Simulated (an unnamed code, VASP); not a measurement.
One calculation of InGaP2, two programs

POSCAR

```
InGaP2
1.0
    4.0424431000      0.0000000000      0.0000000000
    0.0000000000      4.0424431000      0.0000000000
    0.0000000000      0.0000000000      5.7663221000
In Ga P
1 1 2
Direct
    0.0000000000      0.0000000000      0.0000000000
    0.5000000000      0.5000000000      0.5000000000
    0.0000000000      0.5000000000      0.7291720000
    0.5000000000      0.0000000000      0.2708280000
```

INCAR.step1

```
PREC     = Accurate       # precision mode
ENCUT    = 520            # plane-wave cutoff, eV
ISMEAR   = 0              # smearing method
SIGMA    = 0.02           # smearing width, eV
LREAL    = F              # projectors in reciprocal space
LASPH    = T              # aspherical terms in the spheres
NELM     = 80             # most SCF steps
NBANDS   = 26             # bands
GGA      = PE             # functional
ALGO     = Normal         # electronic algorithm
EDIFF    = 1E-4           # SCF threshold, eV
LWAVE    = T              # write WAVECAR
LCHARG   = F              # write CHGCAR
```

INCAR.step2

```
PREC     = Accurate       # precision mode
ENCUT    = 520            # plane-wave cutoff, eV
EDIFF    = 1E-6           # SCF threshold, eV
ISMEAR   = 0              # smearing method
SIGMA    = 0.02           # smearing width, eV
LREAL    = F              # projectors in reciprocal space
LASPH    = T              # aspherical terms in the spheres
NELM     = 80             # most SCF steps
ALGO     = Normal         # electronic algorithm
ISIF     = 2              # what is computed and relaxed
LWAVE    = F              # write WAVECAR
LCHARG   = F              # write CHGCAR
METAGGA  = R2SCAN         # meta-GGA
LMIXTAU  = T            
NBANDS   = 26             # bands
ISTART   = 1
```

The input KPOINTS:

```
regular mesh
0
Gamma
  8 8 6
```

Input for the unnamed code:

```yaml
crystal:
  lattice:
    - [4.0424431, 0.0, 0.0]
    - [0.0, 4.0424431, 0.0]
    - [0.0, 0.0, 5.7663221]
  atoms:
    - { symbol: In, position: [0.0, 0.0, 0.0] }
    - { symbol: Ga, position: [0.5, 0.5, 0.5] }
    - { symbol: P, position: [0.0, 0.5, 0.729172] }
    - { symbol: P, position: [0.5, 0.0, 0.270828] }
basis:
  ecutwfc: 500
kpoints:
  mp_grid: { grid: [8, 8, 6] }
  band_path:
    path:
      - [[0.0, 0.0, 0.0], [0.0, 0.5, 0.0], [0.5, 0.5, 0.0], [0.0, 0.0, 0.0], [0.0, 0.0, 0.5], [0.0, 0.5, 0.5], [0.5, 0.5, 0.5], [0.0, 0.0, 0.5]]
      - [[0.0, 0.5, 0.0], [0.0, 0.5, 0.5]]
      - [[0.5, 0.5, 0.0], [0.5, 0.5, 0.5]]
    npoints: 14
hamiltonian:
  xc: r2scan
scf:
  occupations: { method: gaussian, width: 0.02 }
  n_extra_bands: 10
output:
  forces: true
  stress: true
  eigenvalues: true
  populations: true
  dos: { projected: true, de: 0.02, nscf_kmesh: { grid: [12, 12, 9] } }
  bader: true
  write_density: true
  write_potential: true
  elf: true
  volumetric_format: npy
```

Alike in both runs: task single point; functional r2SCAN; k mesh 8 × 8 × 6; occupations gaussian, width 0.02 eV; no spin polarisation.

|  | VASP | unnamed code |
| --- | --- | --- |
| version | VASP 6.6.1 | unnamed code |
| potentials or method | VASP PAW PBE potentials, release 64 (In_d, Ga_d, P), cutoff 520 eV | scalar-relativistic, plane waves, PAW |
| valence electrons in the cell | 36 | 36 |

|  | VASP | unnamed code | unnamed code less VASP |
| --- | --- | --- | --- |
| gap on the k mesh at the Fermi level (eV) | 1.18 | 1.19 | +0.008 |
| least direct gap on the mesh (eV) | 1.18 | 1.19 | +0.008 |
| pressure (GPa) | -2.1 | -2.0 | +0.08 |

VASP's potentials were made for PBE, not for r2SCAN.

How long it took:

|  | unnamed code | VASP |
| --- | --- | --- |
| wall time | 133 s | not given |
| run on | 1 thread | 1 core |
| processor | Arm Neoverse V2 | Intel Xeon Platinum 8488C (Sapphire Rapids) |
| launch command | `dft run input.yaml --threads 1 --pin off --max-ram 3072MiB --backend cpu --events-out ev --progress --plain --runs-dir out` | `mpirun -np 1 vasp_std > vasp.out` |

Each run was timed once on a host shared with other jobs, which can slow it. A time includes anything else that the run computed. The unnamed code was a development build. These times show the scale of the cost.
